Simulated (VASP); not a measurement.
# YCdC4N4 (P-43m) in VASP: further runs, part 2 of 3

VASP 6.6.1. Earlier steps stand in the parts before.

### Step 4. Single point, PBE

This run uses another cell than the first one, of 28.13 Å³/atom.

Contents of INCAR:

```
SYSTEM = YCdC4N4
  ALGO = Normal
  EDIFF = 1E-6
  ENCUT = 520
  GGA = PE
  ISIF = 2
  ISMEAR = 0
  LASPH = .True.
  LCHARG = .False.
  LREAL = .False.
  LWAVE = .False.
  NBANDS = 40
  NELM = 80
  PREC = Accurate
  SIGMA = 0.1
```

Contents of KPOINTS:

```
k-points
0
Gamma
  6 6 6
  0 0 0
```

Contents of POSCAR:

```
YCdC4N4
1.0
    6.5522774990      0.0000000000      0.0000000000
    0.0000000000      6.5522774990      0.0000000000
    0.0000000000      0.0000000000      6.5522774990
Y Cd C N
1 1 4 4
Direct
    0.5000000000      0.5000000000      0.5000000000
    0.0000000000      0.0000000000      0.0000000000
    0.1961033486      0.1961033486      0.1961033486
    0.1961033486      0.8038966514      0.8038966514
    0.8038966514      0.1961033486      0.8038966514
    0.8038966514      0.8038966514      0.1961033486
    0.2997873077      0.2997873077      0.2997873077
    0.2997873077      0.7002126923      0.7002126923
    0.7002126923      0.2997873077      0.7002126923
    0.7002126923      0.7002126923      0.2997873077
```

Potentials or basis: VASP PAW PBE potentials, release 64 (Y_sv, Cd, C, N).

On the command line:

```bash
cat potpaw_PBE.64/Y_sv/POTCAR potpaw_PBE.64/Cd/POTCAR potpaw_PBE.64/C/POTCAR potpaw_PBE.64/N/POTCAR > POTCAR
mpirun -np 1 vasp_std > vasp.out
```

OUTCAR:

```text
SYSTEM = YCdC4N4
   EDIFF = 1E-6
   ENCUT = 520
   GGA = PE
   ISIF = 2
   ISMEAR = 0
   LASPH = .True.
   LREAL = .False.
   NELM = 80
   PREC = Accurate

 ion  position               nearest neighbor table
   1  0.500  0.500  0.500-   7 2.27   8 2.27   9 2.27  10 2.27
   2  0.000  0.000  0.000-   3 2.23   4 2.23   5 2.23   6 2.23
   3  0.196  0.196  0.196-   7 1.18   2 2.23
   4  0.196  0.804  0.804-   8 1.18   2 2.23
   5  0.804  0.196  0.804-   9 1.18   2 2.23
   6  0.804  0.804  0.196-  10 1.18   2 2.23
   7  0.300  0.300  0.300-   3 1.18   1 2.27
   8  0.300  0.700  0.700-   4 1.18   1 2.27
   9  0.700  0.300  0.700-   5 1.18   1 2.27
  10  0.700  0.700  0.300-   6 1.18   1 2.27

  LATTYP: Found a simple cubic cell.
 ALAT       =     6.5522774990

  Lattice vectors:

 A1 = (   6.5522774990,   0.0000000000,   0.0000000000)
 A2 = (   0.0000000000,   6.5522774990,   0.0000000000)
 A3 = (   0.0000000000,   0.0000000000,   6.5522774990)

Analysis of symmetry for initial positions (statically):
=====================================================================
 Subroutine PRICEL returns:
 Original cell was already a primitive cell.

 Routine SETGRP: Setting up the symmetry group for a
 simple cubic supercell.

 Subroutine GETGRP returns: Found 24 space group operations
 (whereof 24 operations were pure point group operations)
 out of a pool of 48 trial point group operations.

The static configuration has the point symmetry T_d .

Analysis of symmetry for dynamics (positions and initial velocities):
=====================================================================
 Subroutine PRICEL returns:
 Original cell was already a primitive cell.
[... 141 lines left out ...]
  Fermi-wavevector in a.u.,A,eV,Ry     =   0.972672  1.838084 12.872355  0.946091
  Thomas-Fermi vector in A             =   2.102990
   LORBIT       =      0    0 simple, 1 ext, 2 COOP (PROOUT), +10 PAW based schemes
   GGA     = PE    functional components
   LHFCALC =     F    Hartree Fock is set to
   AEXX    =    0.0000 exact exchange contribution
   IVDW    =     0    specifies the selected vdW correction
   LEPSILON=     F    determine dielectric tensor
   LRPA    =     F    only Hartree local field effects (RPA)
 non-spin polarized calculation
 Gauss-broadening in eV      SIGMA  =   0.10
  energy-cutoff  :      520.00
  volume of cell :      281.30
 maximum number of plane-waves:      7624
 NGX is ok and might be reduce to    50

 number of electron      59.0000008 magnetization

 Free energy of the ion-electron system (eV)
  ---------------------------------------------------
  ext. energy  EPLUGINS =         0.00000000
  ---------------------------------------------------
  free energy    TOTEN  =       -75.99057380 eV

  energy without entropy =      -75.92663706  energy(sigma->0) =      -75.95860543

 E-fermi :   0.8622     XC(G=0):  -6.2587

 val. band max:        0.8536874616   @ k =   0.1667   0.0000   0.0000
 cond. band min:       0.8650894350   @ k =   0.5000   0.1667   0.1667
 fundamental gap:      0.0114019734
 Fermi energy:         0.8621726853

 k-point     1 :       0.0000    0.0000    0.0000
  band No.  band energies     occupation
      1     -43.5031      2.00000
      2     -23.6433      2.00000
      3     -23.6433      2.00000
      4     -23.6433      2.00000
      5     -19.2738      2.00000
      6     -19.1774      2.00000
[... 849 lines left out ...]
     39       3.3298      0.00000
     40       3.3298      0.00000

------------------------ aborting loop because EDIFF is reached ----------------------------------------

  FORCE on cell =-STRESS in cart. coord.  units (eV):
  Direction    XX          YY          ZZ          XY          YZ          ZX
  --------------------------------------------------------------------------------------
  -------------------------------------------------------------------------------------
  Total        0.5677886      0.5677886      0.5677886      0.0000000      0.0000000      0.0000000
  in kB        3.2338540      3.2338540      3.2338540      0.0000000      0.0000000      0.0000000
  external PRESSURE =       3.2338540 kB  Pullay stress =       0.0000000 kB

 VOLUME and BASIS-vectors are now :
 -----------------------------------------------------------------------------
  energy-cutoff  :      520.00
  volume of cell :      281.30
      direct lattice vectors                 reciprocal lattice vectors
     6.552277499  0.000000000  0.000000000     0.152618689  0.000000000  0.000000000
     0.000000000  6.552277499  0.000000000     0.000000000  0.152618689  0.000000000
     0.000000000  0.000000000  6.552277499     0.000000000  0.000000000  0.152618689

 POSITION                                       TOTAL-FORCE (eV/Angst)
 -----------------------------------------------------------------------------------
      3.27614      3.27614      3.27614        -0.000000      0.000000      0.000000
      0.00000      0.00000      0.00000         0.000000      0.000000      0.000000
      1.28492      1.28492      1.28492        -0.177286     -0.177286     -0.177286
      1.28492      5.26735      5.26735        -0.177286      0.177286      0.177286
      5.26735      1.28492      5.26735         0.177286     -0.177286      0.177286
      5.26735      5.26735      1.28492         0.177286      0.177286     -0.177286
      1.96429      1.96429      1.96429         0.211569      0.211569      0.211569
      1.96429      4.58799      4.58799         0.211569     -0.211569     -0.211569
      4.58799      1.96429      4.58799        -0.211569      0.211569     -0.211569
      4.58799      4.58799      1.96429        -0.211569     -0.211569      0.211569
 -----------------------------------------------------------------------------------
    total drift:                               -0.000000     -0.000000      0.000000

  FREE ENERGIE OF THE ION-ELECTRON SYSTEM (eV)
  ---------------------------------------------------
  free  energy   TOTEN  =       -75.9905737981 eV

  energy  without entropy=      -75.9266370582  energy(sigma->0) =      -75.95860543
```

OSZICAR:

```text
N       E                     dE             d eps       ncg     rms          rms(c)
DAV:   1     0.411792038784E+03    0.41179E+03   -0.26676E+04  1600   0.125E+03
DAV:   2    -0.379876168087E+02   -0.44978E+03   -0.43833E+03  2040   0.311E+02
DAV:   3    -0.854412348249E+02   -0.47454E+02   -0.47025E+02  2256   0.985E+01
DAV:   4    -0.872296206246E+02   -0.17884E+01   -0.17678E+01  2416   0.175E+01
DAV:   5    -0.872850225633E+02   -0.55402E-01   -0.55310E-01  2384   0.233E+00    0.312E+01
DAV:   6    -0.765436557355E+02    0.10741E+02   -0.31716E+01  2080   0.398E+01    0.248E+01
DAV:   7    -0.760351698075E+02    0.50849E+00   -0.75618E+00  2272   0.127E+01    0.154E+01
DAV:   8    -0.759785140344E+02    0.56656E-01   -0.83442E-01  2240   0.473E+00    0.270E+00
DAV:   9    -0.759875756232E+02   -0.90616E-02   -0.45856E-02  2320   0.113E+00    0.570E-01
DAV:  10    -0.759892271342E+02   -0.16515E-02   -0.64575E-03  2184   0.496E-01    0.293E-01
DAV:  11    -0.759903647724E+02   -0.11376E-02   -0.15824E-03  1992   0.240E-01    0.925E-02
DAV:  12    -0.759905333207E+02   -0.16855E-03   -0.32048E-04  2088   0.104E-01    0.329E-02
DAV:  13    -0.759905618172E+02   -0.28497E-04   -0.41293E-05  2296   0.357E-02    0.228E-02
DAV:  14    -0.759905683781E+02   -0.65608E-05   -0.92052E-06  2064   0.191E-02    0.750E-03
DAV:  15    -0.759905736030E+02   -0.52249E-05   -0.53641E-06  1752   0.156E-02    0.389E-03
DAV:  16    -0.759905737981E+02   -0.19508E-06   -0.50332E-07  1600   0.367E-03
   1 F= -.75990574E+02 E0= -.75958605E+02  d E =-.639367E-01
```

It took 2.8 min on 1 thread of AMD EPYC 9R45 (Zen 5), shared host; peak memory 0.48 GiB.

What came out:

| Item | Value |
| --- | --- |
| Free energy | -75.9906 eV |
| Pressure | 0.3 GPa |
| Largest force | 0.366 eV/Å |
| Band gap on the k mesh | zero (an odd number of electrons rules out a gap without spin polarisation) |

Forces in eV/Å, atoms in the order of the input:
```
Y    0.000  0.000  0.000
Cd   0.000  0.000  0.000
C   -0.177 -0.177 -0.177
C   -0.177  0.177  0.177
C    0.177 -0.177  0.177
C    0.177  0.177 -0.177
N    0.212  0.212  0.212
N    0.212 -0.212 -0.212
N   -0.212  0.212 -0.212
N   -0.212 -0.212  0.212
```

Caveat: an odd number of electrons without spin polarisation forces a metal; a magnetic or distorted state may lie lower.

### Step 5. Relaxation of cell and atoms, PBE

This run uses another cell than the first one, of 23.99 Å³/atom.

Contents of INCAR:

```
PREC = Accurate
ENCUT = 600
EDIFF = 1E-6
ISMEAR = 0
SIGMA = 0.1
LREAL = F
LASPH = T
NELM = 100
ALGO = Normal
ISIF = 3
LWAVE = F
LCHARG = F
GGA = PE
IBRION = 2
NSW = 90
EDIFFG = -0.04
```

Contents of KPOINTS:

```
regular mesh
0
Gamma
  4 4 4
```

Contents of POSCAR:

```
YCdC4N4
1.0
    6.2134436000      0.0000000000      0.0000000000
    0.0000000000      6.2134436000      0.0000000000
    0.0000000000      0.0000000000      6.2134436000
Y Cd C N
1 1 4 4
Direct
    0.5000000000      0.5000000000      0.5000000000
    0.0000000000      0.0000000000      0.0000000000
    0.1859319800      0.1859319800      0.1859319800
    0.1859319800      0.8140680200      0.8140680200
    0.8140680200      0.1859319800      0.8140680200
    0.8140680200      0.8140680200      0.1859319800
    0.2946478300      0.2946478300      0.2946478300
    0.2946478300      0.7053521700      0.7053521700
    0.7053521700      0.2946478300      0.7053521700
    0.7053521700      0.7053521700      0.2946478300
```

Potentials or basis: VASP PAW PBE potentials, release 64 (Y_sv, Cd, C, N).

On the command line:

```bash
cat potpaw_PBE.64/Y_sv/POTCAR potpaw_PBE.64/Cd/POTCAR potpaw_PBE.64/C/POTCAR potpaw_PBE.64/N/POTCAR > POTCAR
mpirun -np 1 vasp_std > vasp.out
```

OUTCAR:

```text
PREC = Accurate
   ENCUT = 600
   EDIFF = 1E-6
   ISMEAR = 0
   LREAL = F
   LASPH = T
   NELM = 100
   ISIF = 3
   GGA = PE
   IBRION = 2
   NSW = 90
   EDIFFG = -0.04

 ion  position               nearest neighbor table
   1  0.500  0.500  0.500-   7 2.21   8 2.21   9 2.21  10 2.21
   2  0.000  0.000  0.000-   3 2.00   4 2.00   5 2.00   6 2.00
   3  0.186  0.186  0.186-   7 1.17   2 2.00
   4  0.186  0.814  0.814-   8 1.17   2 2.00
   5  0.814  0.186  0.814-   9 1.17   2 2.00
   6  0.814  0.814  0.186-  10 1.17   2 2.00
   7  0.295  0.295  0.295-   3 1.17   1 2.21
   8  0.295  0.705  0.705-   4 1.17   1 2.21
   9  0.705  0.295  0.705-   5 1.17   1 2.21
  10  0.705  0.705  0.295-   6 1.17   1 2.21

  LATTYP: Found a simple cubic cell.
 ALAT       =     6.2134436000

[... 309 lines left out ...]
  free  energy   TOTEN  =       -75.9409744217 eV

  energy  without entropy=      -75.8731579687  energy(sigma->0) =      -75.90706620

[... ionic steps 4 to 8 ...]

--------------------------------------- Ionic step        9  -------------------------------------------

 number of electron      59.0000008 magnetization

------------------------ aborting loop because EDIFF is reached ----------------------------------------
[... 83 lines left out ...]
--------------------------------------- Ionic step       11  -------------------------------------------

 number of electron      59.0000008 magnetization

 Free energy of the ion-electron system (eV)
  ---------------------------------------------------
  ext. energy  EPLUGINS =         0.00000000
  ---------------------------------------------------
  free energy    TOTEN  =       -75.97996827 eV

  energy without entropy =      -75.91442176  energy(sigma->0) =      -75.94719502

 E-fermi :   0.8597     XC(G=0):  -6.2673

 val. band max:        0.8541754379   @ k =   0.5000   0.2500   0.0000
 cond. band min:       0.8812225927   @ k =   0.5000   0.5000   0.2500
 fundamental gap:      0.0270471548
 Fermi energy:         0.8596880941

 k-point     1 :       0.0000    0.0000    0.0000
  band No.  band energies     occupation
      1     -43.4759      2.00000
      2     -23.6221      2.00000
      3     -23.6221      2.00000
      4     -23.6221      2.00000
      5     -19.2418      2.00000
      6     -19.1429      2.00000
[... 406 lines left out ...]
  FREE ENERGIE OF THE ION-ELECTRON SYSTEM (eV)
  ---------------------------------------------------
  free  energy   TOTEN  =       -75.9799682732 eV

  energy  without entropy=      -75.9144217619  energy(sigma->0) =      -75.94719502

 reached required accuracy - stopping structural energy minimisation
```

Wall time 8.4 min (1 thread of AMD EPYC 9R45 (Zen 5), shared host); peak memory 0.41 GiB.

What came out:

| Quantity | Value |
| --- | --- |
| Free energy | -75.9800 eV |
| Relaxed volume | 28.07 Å³/atom |
| Relaxed cell | a = 6.547 Å, b = 6.547 Å, c = 6.547 Å, α = 90.00°, β = 90.00°, γ = 90.00° |
| Space group after relaxing (to 0.1 Å) | P-43m (No. 215) |
| Energy gained by relaxing | 124.3 meV/atom |
| Ionic steps | 11 |
| Pressure after relaxing | 0.1 GPa |
| Largest force after relaxing | 0.017 eV/Å |
| Band gap on the k mesh | zero (an odd number of electrons rules out a gap without spin polarisation) |

Forces on the atoms (eV/Å):
```
Y    0.000  0.000  0.000
Cd   0.000  0.000  0.000
C    0.010  0.010  0.010
C    0.010 -0.010 -0.010
C   -0.010  0.010 -0.010
C   -0.010 -0.010  0.010
N    0.008  0.008  0.008
N    0.008 -0.008 -0.008
N   -0.008  0.008 -0.008
N   -0.008 -0.008  0.008
```

The path:
```
step  energy change (eV)  largest force (eV/Å)  pressure (GPa)  volume (Å³)
   1              0.0000                1.7028            7.89       239.88
   2             -1.2034                0.4511           -0.12       283.28
   3             -1.2043                0.4432           -0.28       284.74
   4             -1.2013                1.4046           -1.20       283.56
   5             -1.2144                0.7238           -0.73       284.19
   6             -1.2231                0.6163           -0.59       283.58
   7             -1.2398                0.2910           -0.17       281.77
   8             -1.2298                0.3674            0.75       278.16
   9             -1.2431                0.0773            0.12       280.58
  10             -1.2431                0.0640            0.14       280.51
  11             -1.2433                0.0173            0.14       280.68
```

Final structure:
```yaml
crystal:
  lattice:
    - [6.54745, 0.00000, 0.00000]
    - [0.00000, 6.54745, 0.00000]
    - [0.00000, 0.00000, 6.54745]
  atoms:
    - { symbol: Y, position: [0.50000, 0.50000, 0.50000] }
    - { symbol: Cd, position: [0.00000, 0.00000, 0.00000] }
    - { symbol: C, position: [0.19606, 0.19606, 0.19606] }
    - { symbol: C, position: [0.19606, 0.80394, 0.80394] }
    - { symbol: C, position: [0.80394, 0.19606, 0.80394] }
    - { symbol: C, position: [0.80394, 0.80394, 0.19606] }
    - { symbol: N, position: [0.30008, 0.30008, 0.30008] }
    - { symbol: N, position: [0.30008, 0.69992, 0.69992] }
    - { symbol: N, position: [0.69992, 0.30008, 0.69992] }
    - { symbol: N, position: [0.69992, 0.69992, 0.30008] }
```

Caveat: the volume moved by over 15 % at a fixed basis, so the end points are rough; an odd number of electrons without spin polarisation forces a metal; a magnetic or distorted state may lie lower.

[end of part 2 of 3]

The gap in the log of VASP goes by the Fermi energy; the results here count the filled bands.